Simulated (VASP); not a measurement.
# Ti2P3 (R-3m) in VASP: further runs, part 2 of 2

VASP 6.6.1.

## (3) Single point, PBE

This run uses another cell than the first one, of 15.47 Å³/atom.

Input file INCAR:

```
  PREC = Accurate
  ENCUT = 520
  EDIFF = 1E-7
  ISMEAR = 0
  SIGMA = 0.1
  LREAL = F
  LASPH = T
  NELM = 100
  ALGO = Normal
  ISIF = 2
  LWAVE = F
  LCHARG = T
  GGA = PE
  LELF = T
  LVHAR = T
  NBANDS = 28
```

Input file KPOINTS:

```
regular mesh
0
Gamma
  12 12 12
```

Input file POSCAR:

```
Ti2P3
1.0
    1.6586031107      0.9575949524      8.1190582047
   -1.6586031107      0.9575949524      8.1190582047
    0.0000000000     -1.9151899049      8.1190582047
Ti P
2 3
Direct
    0.3936404516      0.3936404516      0.3936404516
    0.6063595484      0.6063595484      0.6063595484
    0.0000000000      0.0000000000      0.0000000000
    0.2022274176      0.2022274176      0.2022274176
    0.7977725824      0.7977725824      0.7977725824
```

Potentials or basis: VASP PAW PBE potentials, release 64 (Ti_sv, P).

On the command line:

```console
> cat potpaw_PBE.64/Ti_sv/POTCAR potpaw_PBE.64/P/POTCAR > POTCAR
> mpirun -np 1 vasp_std > vasp.out
```

OUTCAR:

```text
PREC = Accurate
   ENCUT = 520
   EDIFF = 1E-7
   ISMEAR = 0
   LREAL = F
   LASPH = T
   NELM = 100
   ISIF = 2
   GGA = PE

 ion  position               nearest neighbor table
   1  0.394  0.394  0.394-   3 2.41   3 2.41   3 2.41   5 2.58   5 2.58   5 2.58
   2  0.606  0.606  0.606-   3 2.41   3 2.41   3 2.41   4 2.58   4 2.58   4 2.58
   3  0.000  0.000  0.000-   2 2.41   1 2.41   2 2.41   2 2.41   1 2.41   1 2.41
   4  0.202  0.202  0.202-   2 2.58   2 2.58   2 2.58   5 2.58   5 2.58   5 2.58
   5  0.798  0.798  0.798-   1 2.58   1 2.58   1 2.58   4 2.58   4 2.58   4 2.58

  LATTYP: Found a trigonal (rhomboedric) cell.
 ALAT       =     8.3418857882
 COS(alpha) =     0.9209346008

  Lattice vectors:

 A1 = (   1.6586031107,   0.9575949524,   8.1190582047)
 A2 = (  -1.6586031107,   0.9575949524,   8.1190582047)
 A3 = (   0.0000000000,  -1.9151899049,   8.1190582047)

Analysis of symmetry for initial positions (statically):
=====================================================================
 Subroutine PRICEL returns:
 Original cell was already a primitive cell.

 Routine SETGRP: Setting up the symmetry group for a
 trigonal (rhombohedral) supercell.

 Subroutine GETGRP returns: Found 12 space group operations
 (whereof 12 operations were pure point group operations)
 out of a pool of 12 trial point group operations.

The static configuration has the point symmetry D_3d.

Analysis of symmetry for dynamics (positions and initial velocities):
=====================================================================
 Subroutine PRICEL returns:
 Original cell was already a primitive cell.

 Routine SETGRP: Setting up the symmetry group for a
 trigonal (rhombohedral) supercell.

 Subroutine GETGRP returns: Found 12 space group operations
 (whereof 12 operations were pure point group operations)
 out of a pool of 12 trial point group operations.

The dynamic configuration has the point symmetry D_3d.

 Subroutine INISYM returns: Found 12 space group operations
 (whereof 12 operations are pure point group operations),
 and found     1 'primitive' translations

----------------------------------------------------------------------------------------

                                     Primitive cell

  volume of cell :      77.3715

  direct lattice vectors                    reciprocal lattice vectors
     1.658603111  0.957594952  8.119058205     0.301458496  0.174047144  0.041055665
    -1.658603111  0.957594952  8.119058205    -0.301458496  0.174047144  0.041055665
     0.000000000 -1.915189905  8.119058205     0.000000000 -0.348094288  0.041055665

  length of vectors
     8.341885788  8.341885788  8.341885788     0.350507063  0.350507063  0.350507063

  position of ions in fractional coordinates (direct lattice)
     0.393640452  0.393640452  0.393640452
     0.606359548  0.606359548  0.606359548
     0.000000000  0.000000000  0.000000000
     0.202227418  0.202227418  0.202227418
     0.797772582  0.797772582  0.797772582

  ion indices of the primitive-cell ions
   primitive index   ion index
                 1           1
                 2           2
                 3           3
                 4           4
                 5           5

----------------------------------------------------------------------------------------

 KPOINTS: regular mesh

Automatic generation of k-mesh.
 Grid dimensions read from file:
 generate k-points for:   12   12   12

 Generating k-lattice:

  Cartesian coordinates                     Fractional coordinates (reciprocal lattice)
     0.025121541  0.014503929  0.003421305     0.083333333 -0.000000000  0.000000000
    -0.025121541  0.014503929  0.003421305    -0.000000000  0.083333333  0.000000000
     0.000000000 -0.029007857  0.003421305     0.000000000  0.000000000  0.083333333

  Length of vectors
     0.029208922  0.029208922  0.029208922

  Shift w.r.t. Gamma in fractional coordinates (k-lattice)
     0.000000000  0.000000000  0.000000000

 Subroutine IBZKPT returns following result:
 ===========================================

 Found    189 irreducible k-points:

 Following reciprocal coordinates:
            Coordinates               Weight
  0.000000  0.000000  0.000000      1.000000
  0.083333  0.000000  0.000000      6.000000
  0.166667  0.000000  0.000000      6.000000
  0.250000  0.000000  0.000000      6.000000
  0.333333  0.000000  0.000000      6.000000
  0.416667  0.000000  0.000000      6.000000
[... 16 lines left out ...]
  0.500000  0.166667  0.000000     12.000000
 -0.416667  0.166667 -0.000000     12.000000
 [... further k-points ...]
   k-points           NKPTS =    189   k-points in BZ     NKDIM =    189   number of bands    NBANDS=     28
   number of dos      NEDOS =    301   number of ions     NIONS =      5
   total plane-waves  NPLWV = 262144
   dimension x,y,z NGX =    64 NGY =   64 NGZ =   64
   dimension x,y,z NGXF=   128 NGYF=  128 NGZF=  128
   ions per type =               2   3
   NGX,Y,Z   is equivalent  to a cutoff of  12.75, 12.75, 12.75 a.u.
   NGXF,Y,Z  is equivalent  to a cutoff of  25.51, 25.51, 25.51 a.u.
 SYSTEM =  unknown system
   PREC   = accura    normal or accurate (medium, high low for compatibility)
   ISTART =      0    job   : 0-new  1-cont  2-samecut
   ICHARG =      2    charge: 1-file 2-atom 10-const
   ISPIN  =      1    spin polarized calculation?
   LNONCOLLINEAR =      F non collinear calculations
   LSORBIT =      F    spin-orbit coupling
   LASPH  =      T    aspherical Exc in radial PAW
   ENCUT  =  520.0 eV  38.22 Ry    6.18 a.u.  15.51 15.51 15.51*2*pi/ulx,y,z
   NELM   =    100;   NELMIN=  2; NELMDL= -5     # of ELM steps
   EDIFF  = 0.1E-06   stopping-criterion for ELM
   LREAL  =      F    real-space projection
   EDIFFG = 0.1E-05   stopping-criterion for IOM
   NSW    =      0    number of steps for IOM
   IBRION =     -1    ionic relax: 0-MD 1-quasi-New 2-CG
   NFREE  =      0    steps in history (QN), initial steepest desc. (CG)
   ISIF   =      2    stress and relaxation
   ISYM   =      2    0-nonsym 1-usesym 2-fastsym
   POTIM  = 0.5000    time-step for ionic-motion
   TEBEG  =    0.0;   TEEND  =   0.0 temperature during run
   PSTRESS=    0.0 pullay stress
   NELECT =      39.0000    total number of electrons
   NUPDOWN=      -1.0000    fix difference up-down
   EMIN   =  10.00;   EMAX   =-10.00  energy-range for DOS
   EFERMI =   0.00;   METHOD = LEGACY
   ISMEAR =     0;   SIGMA  =   0.10  broadening in eV -4-tet -1-fermi 0-gaus
   EFERMI_NEDOS =   21; number of points for ismear=-14 and -15
   IALGO  =     38    algorithm
   IMIX   =      4    mixing-type and parameters
     AMIX     =   0.40;   BMIX     =  1.00
     AMIX_MAG =   1.60;   BMIX_MAG =  1.00
  volume/ion in A,a.u.               =      15.47       104.43
  Fermi-wavevector in a.u.,A,eV,Ry     =   1.302875  2.462076 23.095648  1.697482
  Thomas-Fermi vector in A             =   2.433914
   LORBIT       =      0    0 simple, 1 ext, 2 COOP (PROOUT), +10 PAW based schemes
   GGA     = PE    functional components
   LHFCALC =     F    Hartree Fock is set to
   AEXX    =    0.0000 exact exchange contribution
   IVDW    =     0    specifies the selected vdW correction
   LEPSILON=     F    determine dielectric tensor
   LRPA    =     F    only Hartree local field effects (RPA)
 non-spin polarized calculation
 Gauss-broadening in eV      SIGMA  =   0.10
  energy-cutoff  :      520.00
  volume of cell :       77.37
 maximum number of plane-waves:      2102
 NGX is ok and might be reduce to    64

 number of electron      39.0000002 magnetization

 Free energy of the ion-electron system (eV)
  ---------------------------------------------------
  ext. energy  EPLUGINS =         0.00000000
  ---------------------------------------------------
  free energy    TOTEN  =       -35.13715370 eV

  energy without entropy =      -35.12108390  energy(sigma->0) =      -35.12911880

 E-fermi :   8.7686     XC(G=0): -11.4181

 val. band max:        8.7684534174   @ k =   0.3333   0.3333   0.0000
 cond. band min:       8.7703259373   @ k =  -0.1667   0.1667   0.1667
 fundamental gap:      0.0018725199
 Fermi energy:         8.7685557341

 k-point     1 :       0.0000    0.0000    0.0000
  band No.  band energies     occupation
      1     -48.0582      2.00000
      2     -48.0508      2.00000
      3     -24.3808      2.00000
      4     -24.2951      2.00000
      5     -24.2863      2.00000
      6     -24.2863      2.00000
[... 20 lines left out ...]
     27      11.1891      0.00000
[... 691 lines left out ...]
      6     -24.3432      2.00000
[... 20 lines left out ...]
     27      12.4111      0.00000
     28      12.7524      0.00000

 [... further k-points ...]
[... 5 lines left out ...]
  --------------------------------------------------------------------------------------
  -------------------------------------------------------------------------------------
  Total       -0.0178867     -0.0178867     -0.0168120      0.0000000      0.0000000      0.0000000
  in kB       -0.3703906     -0.3703906     -0.3481354      0.0000000      0.0000000      0.0000000
  external PRESSURE =      -0.3629722 kB  Pullay stress =       0.0000000 kB

 VOLUME and BASIS-vectors are now :
 -----------------------------------------------------------------------------
  energy-cutoff  :      520.00
  volume of cell :       77.37
      direct lattice vectors                 reciprocal lattice vectors
     1.658603111  0.957594952  8.119058205     0.301458496  0.174047144  0.041055665
    -1.658603111  0.957594952  8.119058205    -0.301458496  0.174047144  0.041055665
     0.000000000 -1.915189905  8.119058205     0.000000000 -0.348094288  0.041055665

 POSITION                                       TOTAL-FORCE (eV/Angst)
 -----------------------------------------------------------------------------------
      0.00000     -0.00000      9.58797         0.000000     -0.000000      0.000979
      0.00000     -0.00000     14.76921         0.000000      0.000000     -0.000979
      0.00000      0.00000      0.00000         0.000000     -0.000000     -0.000000
      0.00000     -0.00000      4.92569         0.000000      0.000000     -0.011229
      0.00000     -0.00000     19.43149         0.000000     -0.000000      0.011229
 -----------------------------------------------------------------------------------
    total drift:                                0.000000      0.000000      0.000000

  FREE ENERGIE OF THE ION-ELECTRON SYSTEM (eV)
  ---------------------------------------------------
  free  energy   TOTEN  =       -35.1371536951 eV

  energy  without entropy=      -35.1210838968  energy(sigma->0) =      -35.12911880
```

stdout:

```text
POSCAR found type information on POSCAR TiP
 POSCAR found :  2 types and       5 ions
 scaLAPACK will be used
 LDA part: xc-table for (Slater+PW92), standard interpolation
 POSCAR, INCAR and KPOINTS ok, starting setup
 FFT: planning ... GRIDC
 FFT: planning ... GRID_SOFT
 FFT: planning ... GRID
 WAVECAR not read
 entering main loop
```

Run time: 28 min. Hardware: 1 thread of Intel Xeon 6975P-C (Granite Rapids), shared host; peak memory 0.76 GiB.

Results:

```yaml
Free_energy: -35.1372 eV
Pressure: 0.0 GPa
Largest_force: 0.011 eV/Å
Band_gap_on_the_k_mesh: zero (an odd number of electrons rules out a gap without spin polarisation)
```

Forces on the atoms (eV/Å):
```
Ti   0.000  0.000  0.001
Ti   0.000  0.000 -0.001
P    0.000  0.000  0.000
P    0.000  0.000 -0.011
P    0.000  0.000  0.011
```

Levels at points of the mesh, in eV from the Fermi level:
| k point | band 16 | band 17 | band 18 | band 19 | band 20 | band 21 | band 22 | band 23 | band 24 | band 25 |
| --- | --- | --- | --- | --- | --- | --- | --- | --- | --- | --- |
| (0.00, 0.00, 0.00) | -0.67 | -0.67 | 0.12 | 0.55 | 0.55 | 1.36 | 1.36 | 1.84 | 1.84 | 1.93 |
| (0.50, 0.00, 0.00) | -2.48 | -1.86 | -1.52 | -1.18 | 0.67 | 0.90 | 1.10 | 1.69 | 2.23 | 2.40 |
| (0.50, 0.50, 0.00) | -2.66 | -1.97 | -1.34 | -1.34 | -0.06 | 0.50 | 0.95 | 2.23 | 2.30 | 2.73 |
| (0.50, 0.50, 0.50) | -1.06 | -0.34 | -0.34 | 0.49 | 0.49 | 0.85 | 0.85 | 1.46 | 1.46 | 1.97 |

Caveat: an odd number of electrons without spin polarisation forces a metal; a magnetic or distorted state may lie lower.
